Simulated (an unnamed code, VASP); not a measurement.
**SnSe2: VASP beside the unnamed code**

INCAR

```
SYSTEM = SnSe2
ALGO = Normal
EDIFF = 1E-6
ENCUT = 520
GGA = PE
ISIF = 2
ISMEAR = 0
LASPH = .TRUE.
LCHARG = .FALSE.
LREAL = .FALSE.
LWAVE = .FALSE.
NBANDS = 20
NELM = 60
PREC = Accurate
SIGMA = 0.05
```

Contents of KPOINTS:

```
k-points
0
G
  12 12 6
  0 0 0
```

Contents of POSCAR:

```
SnSe2
1.0
    3.8109987816      0.0000000000      0.0000000000
   -1.9054993908      3.3004217586      0.0000000000
    0.0000000000      0.0000000000      6.1370000000
Sn Se
1 2
Direct
    0.0000000000      0.0000000000      0.0000000000
    0.2152540513      0.6666666667      0.2500000000
    0.6666666667      0.3333333333      0.7500000000
```

Input for the unnamed code:

```yaml
crystal:
  lattice:
    - [3.8109987816, 0.0, 0.0]
    - [-1.9054993908, 3.3004217586, 0.0]
    - [0.0, 0.0, 6.137]
  atoms:
    - { symbol: Sn, position: [0.0, 0.0, 0.0] }
    - { symbol: Se, position: [0.2152540513, 0.6666666667, 0.25] }
    - { symbol: Se, position: [0.6666666667, 0.3333333333, 0.75] }
basis:
  ecutwfc: 420
kpoints:
  mp_grid: { grid: [12, 12, 6] }
hamiltonian:
  xc: pbe
scf:
  occupations: { method: gaussian, width: 0.05 }
output:
  forces: true
  stress: true
  eigenvalues: true
```

Alike in both runs: task single point; functional PBE; k mesh 12 × 12 × 6; occupations gaussian, width 0.05 eV; no spin polarisation.

```csv
,VASP,unnamed code
version,VASP 6.6.1,unnamed code
potentials or method,"VASP PAW PBE potentials, release 64 (Sn_d, Se)","scalar-relativistic, plane waves, PAW"
plane-wave cutoff (eV),520,420
valence electrons in the cell,26,46
```

VASP gave:

```
gap on the k mesh at the Fermi level (eV)                     : 0.15
least direct gap on the mesh (eV)                             : 0.77
pressure (GPa)                                                : 8.1
traceless stress, the component that is largest in VASP (GPa) : 6.24
rms of the force components (eV/Å)                            : 1.270
```

Task: Which values does the unnamed code return?

Result: gap on the k mesh at the Fermi level (eV): 0.16; least direct gap on the mesh (eV): 0.77; pressure (GPa): 8.1; traceless stress, the component that is largest in VASP (GPa): 6.25; rms of the force components (eV/Å): 1.268.

Atom by atom the forces differ by 0.008 eV/Å (rms over components). VASP's potentials hold 26 valence electrons a cell and the unnamed code's 46, so a difference there can come from the potentials and not from the codes.

Run times:

- unnamed code: 32 s of wall time on 1 thread of an Intel Xeon 6975P-C (Granite Rapids), started by `dft run input.yaml --threads 1 --pin off --max-ram 2560MiB --backend cpu --events-out ev --progress --plain --runs-dir out`.

Each run was timed once on a host shared with other jobs, which can slow it. A run may also have computed things that aren't shown. The unnamed code was a development build. These times show the scale of the cost.
